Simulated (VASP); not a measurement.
# Nb (R-3m) in VASP: notebook

Nb is run at these levels: PBEsol; tasks: single point, relaxation of cell and atoms.

Program: VASP 6.6.1. These are calculated values, not measurements. Logs are shortened: lines on timing, memory, paths and dates and some standing lists are left out, and cuts for length are marked.

## 1. The cell of the first run

Symmetry: R-3m, No. 166, trigonal system. The conventional cell has a = 3.135 Å, b = 3.135 Å, c = 6.371 Å, α = 90.00°, β = 90.00°, γ = 120.00°. Nb (site symmetry -3m) has 12 Nb at 2.79 to 3.14 Å within 3.7 Å.

## 2. Single point, PBEsol

INCAR reads:

```
SYSTEM = Nb
  ALGO = Normal
  EDIFF = 1E-6
  ENCUT = 500
  GGA = PS
  GGA_COMPAT = .FALSE.
  ISIF = 2
  ISMEAR = 0
  LASPH = .TRUE.
  LCHARG = .FALSE.
  LREAL = .FALSE.
  LWAVE = .FALSE.
  NBANDS = 12
  NELM = 120
  PREC = Accurate
  SIGMA = 0.1
```

KPOINTS reads:

```
k-points
0
G
  6 6 6
  0 0 0
```

POSCAR reads:

```
Nb
1.0
    1.5675533858      0.9050273692      2.1235651155
   -1.5675533858      0.9050273692      2.1235651155
    0.0000000000     -1.8100547385      2.1235651155
Nb
1
Direct
    0.0000000000      0.0000000000      0.0000000000
```

Potentials or basis: VASP PAW PBE potentials, release 64 (Nb_sv).

Run with:

```console
$ cat potpaw_PBE.64/Nb_sv/POTCAR > POTCAR
$ mpirun -np 1 vasp_std > vasp.out
```

OUTCAR:

```text
SYSTEM = Nb
   EDIFF = 1E-6
   ENCUT = 500
   GGA = PS
   ISIF = 2
   ISMEAR = 0
   LASPH = .TRUE.
   LREAL = .FALSE.
   NELM = 120
   PREC = Accurate

 ion  position               nearest neighbor table
   1  0.000  0.000  0.000-

  LATTYP: Found a trigonal (rhomboedric) cell.
 ALAT       =     2.7903094732
 COS(alpha) =     0.3687957281

  Lattice vectors:

 A1 = (   1.5675533858,   0.9050273692,   2.1235651155)
 A2 = (  -1.5675533858,   0.9050273692,   2.1235651155)
 A3 = (   0.0000000000,  -1.8100547385,   2.1235651155)

Analysis of symmetry for initial positions (statically):
=====================================================================
 Subroutine PRICEL returns:
 Original cell was already a primitive cell.

 Routine SETGRP: Setting up the symmetry group for a
 trigonal (rhombohedral) supercell.

 Subroutine GETGRP returns: Found 12 space group operations
 (whereof 12 operations were pure point group operations)
 out of a pool of 12 trial point group operations.

The static configuration has the point symmetry D_3d.

Analysis of symmetry for dynamics (positions and initial velocities):
=====================================================================
 Subroutine PRICEL returns:
 Original cell was already a primitive cell.

 Routine SETGRP: Setting up the symmetry group for a
 trigonal (rhombohedral) supercell.

 Subroutine GETGRP returns: Found 12 space group operations
 (whereof 12 operations were pure point group operations)
 out of a pool of 12 trial point group operations.

The dynamic configuration has the point symmetry D_3d.

 Subroutine INISYM returns: Found 12 space group operations
 (whereof 12 operations are pure point group operations),
 and found     1 'primitive' translations

----------------------------------------------------------------------------------------

                                     Primitive cell

  volume of cell :      18.0759

  direct lattice vectors                    reciprocal lattice vectors
     1.567553386  0.905027369  2.123565115     0.318968403  0.184156493  0.156968737
    -1.567553386  0.905027369  2.123565115    -0.318968403  0.184156493  0.156968737
     0.000000000 -1.810054739  2.123565115     0.000000000 -0.368312987  0.156968737

  length of vectors
     2.790309473  2.790309473  2.790309473     0.400366882  0.400366882  0.400366882

  position of ions in fractional coordinates (direct lattice)
     0.000000000  0.000000000  0.000000000
[... 77 lines left out ...]
   LREAL  =      F    real-space projection
   EDIFFG = 0.1E-04   stopping-criterion for IOM
   NSW    =      0    number of steps for IOM
   IBRION =     -1    ionic relax: 0-MD 1-quasi-New 2-CG
   NFREE  =      0    steps in history (QN), initial steepest desc. (CG)
   ISIF   =      2    stress and relaxation
   ISYM   =      2    0-nonsym 1-usesym 2-fastsym
   POTIM  = 0.5000    time-step for ionic-motion
   TEBEG  =    0.0;   TEEND  =   0.0 temperature during run
   PSTRESS=    0.0 pullay stress
   NELECT =      13.0000    total number of electrons
   NUPDOWN=      -1.0000    fix difference up-down
   EMIN   =  10.00;   EMAX   =-10.00  energy-range for DOS
   EFERMI =   0.00;   METHOD = LEGACY
   ISMEAR =     0;   SIGMA  =   0.10  broadening in eV -4-tet -1-fermi 0-gaus
   EFERMI_NEDOS =   21; number of points for ismear=-14 and -15
   IALGO  =     38    algorithm
   IMIX   =      4    mixing-type and parameters
     AMIX     =   0.40;   BMIX     =  1.00
     AMIX_MAG =   1.60;   BMIX_MAG =  1.00
  volume/ion in A,a.u.               =      18.08       121.98
  Fermi-wavevector in a.u.,A,eV,Ry     =   1.466749  2.771753 29.270910  2.151351
  Thomas-Fermi vector in A             =   2.582449
   LORBIT       =      0    0 simple, 1 ext, 2 COOP (PROOUT), +10 PAW based schemes
   GGA     = PS    functional components
   LHFCALC =     F    Hartree Fock is set to
   AEXX    =    0.0000 exact exchange contribution
   IVDW    =     0    specifies the selected vdW correction
   LEPSILON=     F    determine dielectric tensor
   LRPA    =     F    only Hartree local field effects (RPA)
 non-spin polarized calculation
 Gauss-broadening in eV      SIGMA  =   0.10
  energy-cutoff  :      500.00
  volume of cell :       18.08
 maximum number of plane-waves:       470
   NGX = 11   NGY = 11   NGZ = 11

 number of electron      13.0000002 magnetization

 Free energy of the ion-electron system (eV)
  ---------------------------------------------------
  ext. energy  EPLUGINS =         0.00000000
  ---------------------------------------------------
  free energy    TOTEN  =       -10.70191628 eV

  energy without entropy =      -10.69350721  energy(sigma->0) =      -10.69771174

 E-fermi :  11.1637     XC(G=0): -12.5864

 val. band max:       11.1163105001   @ k =   0.3333   0.3333   0.3333
 cond. band min:      11.1772177123   @ k =   0.1667   0.1667   0.1667
 fundamental gap:      0.0609072122
 Fermi energy:        11.1637339606

 k-point     1 :       0.0000    0.0000    0.0000
  band No.  band energies     occupation
      1     -43.3024      2.00000
      2     -18.6928      2.00000
      3     -18.6928      2.00000
      4     -18.3386      2.00000
      5       5.0699      2.00000
      6      10.1624      2.00000
      7      10.1624      2.00000
      8      13.5711      0.00000
      9      14.6476      0.00000
     10      14.6476      0.00000
     11      23.3147      0.00000
     12      27.1053      0.00000
[... 331 lines left out ...]
 k-point    24 :      -0.3333    0.5000    0.1667
  band No.  band energies     occupation
      1     -42.9522      2.00000
      2     -19.8103      2.00000
      3     -19.3492      2.00000
      4     -18.9867      2.00000
      5       8.0048      2.00000
      6       9.0436      2.00000
      7      11.9766      0.00000
      8      13.9544      0.00000
      9      16.6173      0.00000
     10      20.2454      0.00000
     11      22.0830      0.00000
     12      23.8112      0.00000

 [... further k-points ...]
[... 5 lines left out ...]
  --------------------------------------------------------------------------------------
  -------------------------------------------------------------------------------------
  Total       -0.0398516     -0.0398516     -0.0352828      0.0000000      0.0000000      0.0000000
  in kB       -3.5322796     -3.5322796     -3.1273187      0.0000000      0.0000000      0.0000000
  external PRESSURE =      -3.3972926 kB  Pullay stress =       0.0000000 kB

 VOLUME and BASIS-vectors are now :
 -----------------------------------------------------------------------------
  energy-cutoff  :      500.00
  volume of cell :       18.08
      direct lattice vectors                 reciprocal lattice vectors
     1.567553386  0.905027369  2.123565115     0.318968403  0.184156493  0.156968737
    -1.567553386  0.905027369  2.123565115    -0.318968403  0.184156493  0.156968737
     0.000000000 -1.810054739  2.123565115     0.000000000 -0.368312987  0.156968737

 POSITION                                       TOTAL-FORCE (eV/Angst)
 -----------------------------------------------------------------------------------
      0.00000      0.00000      0.00000         0.000000      0.000000      0.000000
 -----------------------------------------------------------------------------------
    total drift:                               -0.000000     -0.000000      0.000000

  FREE ENERGIE OF THE ION-ELECTRON SYSTEM (eV)
  ---------------------------------------------------
  free  energy   TOTEN  =       -10.7019162771 eV

  energy  without entropy=      -10.6935072092  energy(sigma->0) =      -10.69771174
```

It took 5.5 s on 1 thread of Intel Xeon Platinum 8488C (Sapphire Rapids), shared host; peak memory 0.12 GiB.

What came out:

* Free energy: -10.7019 eV
* Pressure: -0.3 GPa

Levels at points of the mesh, in eV from the Fermi level:
| k point | band 2 | band 3 | band 4 | band 5 | band 6 | band 7 | band 8 | band 9 | band 10 | band 11 |
| --- | --- | --- | --- | --- | --- | --- | --- | --- | --- | --- |
| (0.00, 0.00, 0.00) | -29.86 | -29.86 | -29.50 | -6.09 | -1.00 | -1.00 | 2.41 | 3.48 | 3.48 | 12.15 |
| (0.50, 0.00, 0.00) | -31.19 | -29.88 | -29.70 | -3.68 | -1.13 | 1.21 | 2.04 | 3.87 | 5.09 | 10.96 |
| (0.50, 0.50, 0.00) | -31.16 | -30.53 | -29.91 | -4.13 | -3.20 | 4.16 | 4.45 | 5.19 | 6.55 | 10.11 |
| (0.50, 0.50, 0.50) | -31.30 | -30.27 | -30.27 | -3.92 | -0.71 | -0.71 | 3.73 | 6.03 | 6.03 | 10.79 |

Caveat: the k points lie up to 0.42 Å⁻¹ apart; the PAW data sets were made with another functional, which shifts forces and pressure a little.

## 3. Single point, PBEsol

This run uses another cell than the first one, of 17.57 Å³/atom, 0.972 times its volume.

INCAR reads:

```
ALGO     = Normal         # electronic algorithm
EDIFF    = 1E-6           # SCF threshold, eV
ENCUT    = 500            # plane-wave cutoff, eV
GGA      = PS             # functional
GGA_COMPAT= F            
ISIF     = 2              # what is computed and relaxed
ISMEAR   = 0              # smearing method
LASPH    = T              # aspherical terms in the spheres
LCHARG   = T              # write CHGCAR
LELF     = T              # ELF
LREAL    = F              # projectors in reciprocal space
LVHAR    = T            
LWAVE    = F              # write WAVECAR
NBANDS   = 12             # bands
NELM     = 120            # most SCF steps
PREC     = Accurate       # precision mode
SIGMA    = 0.1            # smearing width, eV
```

KPOINTS reads:

```
k-points
0
Gamma
  9 9 9
```

POSCAR reads:

```
Nb
1.0
    1.5776826217      0.9108754863      2.0373075429
   -1.5776826217      0.9108754863      2.0373075429
    0.0000000000     -1.8217509726      2.0373075429
Nb
1
Direct
    0.0000000000      0.0000000000      0.0000000000
```

Potentials or basis: VASP PAW PBE potentials, release 64 (Nb_sv).

Run with:

```console
$ cat potpaw_PBE.64/Nb_sv/POTCAR > POTCAR
$ mpirun -np 1 vasp_std > vasp.out
```

OUTCAR:

```text
EDIFF = 1E-6
   ENCUT = 500
   GGA = PS
   ISIF = 2
   ISMEAR = 0
   LASPH = T
   LREAL = F
   NELM = 120
   PREC = Accurate

 ion  position               nearest neighbor table
   1  0.000  0.000  0.000-

  LATTYP: Found a trigonal (rhomboedric) cell.
 ALAT       =     2.7330200568
 COS(alpha) =     0.3335253404

  Lattice vectors:

 A1 = (   1.5776826217,   0.9108754863,   2.0373075429)
 A2 = (  -1.5776826217,   0.9108754863,   2.0373075429)
 A3 = (   0.0000000000,  -1.8217509726,   2.0373075429)

[... 529 lines left out ...]
      4     -18.1010      2.00000
      5       7.3298      2.00000
      6       8.4550      2.00000
      7      15.5091      0.00000
      8      15.9176      0.00000
      9      16.6534      0.00000
     10      17.9823      0.00000
     11      22.3375      0.00000
     12      25.6739      0.00000

 [... further k-points ...]
[... 5 lines left out ...]
  --------------------------------------------------------------------------------------
  -------------------------------------------------------------------------------------
  Total        0.1203599      0.1203599      1.1940391      0.0000000     -0.0000000      0.0000000
  in kB       10.9775586     10.9775586    108.9036998      0.0000000     -0.0000000      0.0000000
  external PRESSURE =      43.6196056 kB  Pullay stress =       0.0000000 kB

 VOLUME and BASIS-vectors are now :
 -----------------------------------------------------------------------------
  energy-cutoff  :      500.00
  volume of cell :       17.57
      direct lattice vectors                 reciprocal lattice vectors
     1.577682622  0.910875486  2.037307543     0.316920522  0.182974149  0.163614637
    -1.577682622  0.910875486  2.037307543    -0.316920522  0.182974149  0.163614637
     0.000000000 -1.821750973  2.037307543     0.000000000 -0.365948297  0.163614637

 POSITION                                       TOTAL-FORCE (eV/Angst)
 -----------------------------------------------------------------------------------
      0.00000      0.00000      0.00000         0.000000      0.000000     -0.000000
 -----------------------------------------------------------------------------------
    total drift:                               -0.000000     -0.000000      0.000000

  FREE ENERGIE OF THE ION-ELECTRON SYSTEM (eV)
  ---------------------------------------------------
  free  energy   TOTEN  =       -10.6477008476 eV

  energy  without entropy=      -10.6395352773  energy(sigma->0) =      -10.64361806
```

OSZICAR:

```text
N       E                     dE             d eps       ncg     rms          rms(c)
DAV:   1     0.111687277736E+03    0.11169E+03   -0.71329E+03  2056   0.104E+03
DAV:   2    -0.665669771117E+01   -0.11834E+03   -0.11397E+03  2224   0.377E+02
DAV:   3    -0.107785391187E+02   -0.41218E+01   -0.39461E+01  2916   0.624E+01
DAV:   4    -0.110076882499E+02   -0.22915E+00   -0.22829E+00  2728   0.138E+01
DAV:   5    -0.110195205482E+02   -0.11832E-01   -0.11824E-01  3108   0.254E+00    0.786E+00
DAV:   6    -0.106840478511E+02    0.33547E+00   -0.52090E-01  3228   0.902E+00    0.292E+00
DAV:   7    -0.106432602277E+02    0.40788E-01   -0.16575E-01  3384   0.506E+00    0.924E-01
DAV:   8    -0.106476139065E+02   -0.43537E-02   -0.12470E-02  2356   0.144E+00    0.386E-02
DAV:   9    -0.106476885974E+02   -0.74691E-04   -0.88991E-04  3316   0.256E-01    0.538E-02
DAV:  10    -0.106477068746E+02   -0.18277E-04   -0.42492E-05  2484   0.858E-02    0.138E-02
DAV:  11    -0.106477010353E+02    0.58393E-05   -0.28102E-06  2432   0.249E-02    0.594E-03
DAV:  12    -0.106477008476E+02    0.18766E-06   -0.48757E-07  1476   0.130E-02
   1 F= -.10647701E+02 E0= -.10643618E+02  d E =-.816557E-02
```

stdout:

```text
POSCAR found type information on POSCAR Nb
 POSCAR found :  1 types and       1 ions
 scaLAPACK will be used
 -----------------------------------------------------------------------------
|                                                                             |
|                                                                             |
|     You enforced a specific xc type in the INCAR file but a different       |
|     I HOPE YOU KNOW WHAT YOU ARE DOING!                                     |
|                                                                             |
 -----------------------------------------------------------------------------

 LDA part: xc-table for (Slater+PW92), standard interpolation
 POSCAR, INCAR and KPOINTS ok, starting setup
 FFT: planning ... GRIDC
 FFT: planning ... GRID_SOFT
 FFT: planning ... GRID
 WAVECAR not read
 entering main loop
```

Run time: 10 s. Hardware: 1 thread of Intel Xeon Platinum 8488C (Sapphire Rapids), shared host; peak memory 0.13 GiB.

Results:

* Free energy: -10.6477 eV
* Pressure: 4.4 GPa

Caveat: the PAW data sets were made with another functional, which shifts forces and pressure a little.

## 4. Relaxation of cell and atoms, PBEsol

This run uses another cell than the first one, of 17.57 Å³/atom, 0.972 times its volume.

INCAR reads:

```
SYSTEM = Nb
  ALGO = Normal
  EDIFF = 1E-7
  EDIFFG = -0.04
  ENCUT = 500
  GGA = PS
  GGA_COMPAT = .False.
  IBRION = 2
  ISIF = 3
  ISMEAR = 0
  LASPH = .True.
  LCHARG = .False.
  LREAL = .False.
  LWAVE = .False.
  NELM = 120
  NELMIN = 4
  NSW = 90
  PREC = Accurate
  SIGMA = 0.1
```

KPOINTS reads:

```
k-points
0
Gamma
  6 6 6
  0 0 0
```

POSCAR is that of step 3.

Run with:

```console
$ cat potpaw_PBE.64/Nb_sv/POTCAR > POTCAR
$ mpirun -np 1 vasp_std > vasp.out
```

Wall time 24 s (1 thread of Intel Xeon Platinum 8488C (Sapphire Rapids), shared host); peak memory 0.13 GiB.

Results (log left out):

| Quantity | Value |
| --- | --- |
| Free energy | -10.7009 eV |
| Relaxed volume | 18.03 Å³/atom |
| Relaxed cell | a = 2.788 Å, b = 2.788 Å, c = 2.788 Å, α = 68.36°, β = 68.36°, γ = 68.36° |
| Space group after relaxing (to 0.05 Å) | R-3m (No. 166) |
| Energy gained by relaxing | 29.8 meV/atom |
| Ionic steps | 7 |
| Pressure after relaxing | 0.0 GPa |

Step by step:
```tsv
step	energy change (eV)	largest force (eV/Å)	pressure (GPa)	volume (Å³)
1	0.0000	0.0000	4.89	17.57
2	-0.0042	0.0000	-8.26	18.94
3	-0.0254	0.0000	-2.26	18.30
4	-0.0278	0.0000	0.70	17.94
5	-0.0297	0.0000	-0.54	18.09
6	-0.0296	0.0000	0.71	17.97
7	-0.0298	0.0000	0.02	18.03
```

Final structure:
```
CELL_PARAMETERS angstrom
1.56629 0.90430 2.12193
-1.56629 0.90430 2.12193
0.00000 -1.80859 2.12193
ATOMIC_POSITIONS crystal
Nb 0.00000 0.00000 0.00000
```

Levels at points of the mesh, in eV from the Fermi level:
```csv
k point,band 2,band 3,band 4,band 5,band 6,band 7,band 8,band 9,band 10
"(0.00, 0.00, 0.00)",-29.85,-29.85,-29.49,-6.10,-1.00,-1.00,2.41,3.49,3.49
"(0.50, 0.00, 0.00)",-31.19,-29.87,-29.69,-3.69,-1.13,1.22,2.04,3.88,5.11
"(0.50, 0.50, 0.00)",-31.16,-30.52,-29.90,-4.14,-3.21,4.18,4.46,5.21,6.57
"(0.50, 0.50, 0.50)",-31.30,-30.26,-30.26,-3.93,-0.72,-0.72,3.75,6.05,6.05
```

Caveat: the k points lie up to 0.42 Å⁻¹ apart in the final cell; the PAW data sets were made with another functional, which shifts forces and pressure a little.

## 5. Summary

```csv
task,cell,k mesh,gap on the mesh (eV),pressure (GPa)
single point,"a = 2.790 Å, angles 68.4°, 1 atom",6 × 6 × 6,none,-0.3
single point,"a = 2.733 Å, angles 70.5°, 1 atom",9 × 9 × 9,none,4.4
relaxation of cell and atoms,"relaxed from a = 2.733 Å, angles 70.5°, 1 atom",6 × 6 × 6,none,0.0
```

Alike in all rows: level PBEsol; potentials or basis VASP PAW PBE potentials, release 64 (Nb_sv); no spin polarisation; cutoff (eV) 500; smearing gaussian 0.1 eV.

Caveats: some runs use coarse meshes; the PAW data sets were made with another functional, which shifts forces and pressure a little.

Absolute energies hang on the potentials; compare differences alone.
